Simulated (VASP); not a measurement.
Input of a VASP 6.6.1 run:

The input INCAR:

```
SYSTEM = AlInN2
ALGO     = Normal         ! electronic algorithm
EDIFF    = 1E-6           ! SCF threshold, eV
ENCUT    = 520            ! plane-wave cutoff, eV
GGA      = PS             ! functional
GGA_COMPAT= .False.      
ISIF     = 2              ! what is computed and relaxed
ISMEAR   = -1             ! smearing method
LASPH    = .True.         ! aspherical terms in the spheres
LCHARG   = .True.         ! write CHGCAR
LELF     = .True.         ! ELF
LREAL    = .False.        ! projectors in reciprocal space
LVHAR    = .True.       
LWAVE    = .False.        ! write WAVECAR
NBANDS   = 21             ! bands
NELM     = 120            ! most SCF steps
PREC     = Accurate       ! precision mode
SIGMA    = 0.05           ! smearing width, eV
```

KPOINTS

```
k-points
0
Gamma
  6 6 4
  0 0 0
```

POSCAR

```
AlInN2
1.0
    3.1138160000      0.0000000000      0.0000000000
   -1.5569080000      2.6966440000      0.0000000000
    0.0000000000      0.0000000000      5.5760560000
Al N In
1 2 1
Direct
    0.6666670000      0.3333330000      0.4441870000
    0.3333330000      0.6666670000      0.3387270000
    0.6666670000      0.3333330000      0.7855950000
    0.3333330000      0.6666670000      0.9161330000
```

Potentials or basis: VASP PAW PBE potentials, release 64 (Al, N, In_d).

The run is started by

```sh
$ cat potpaw_PBE.64/Al/POTCAR potpaw_PBE.64/N/POTCAR potpaw_PBE.64/In_d/POTCAR > POTCAR
$ mpirun -np 1 vasp_std > vasp.out
```

(1) Predict the band gap on the k mesh.

(2) Predict the pressure.

(3) Estimate the largest force.

## Answers

(1) 1.07 eV.

(2) 27.6 GPa.

(3) 4.300 eV/Å.

Caveat: the stress differs along the axes, from -1 to 42 GPa; the PAW data sets were made with another functional, which shifts forces and pressure a little; spin-orbit coupling is left out, which moves the levels of the heavy elements.

Run time: the PBEsol single point behind this (4 atoms in its input) took 23 s on one MPI rank of Intel Xeon 8481C. The host was shared with other jobs, which can slow a run.
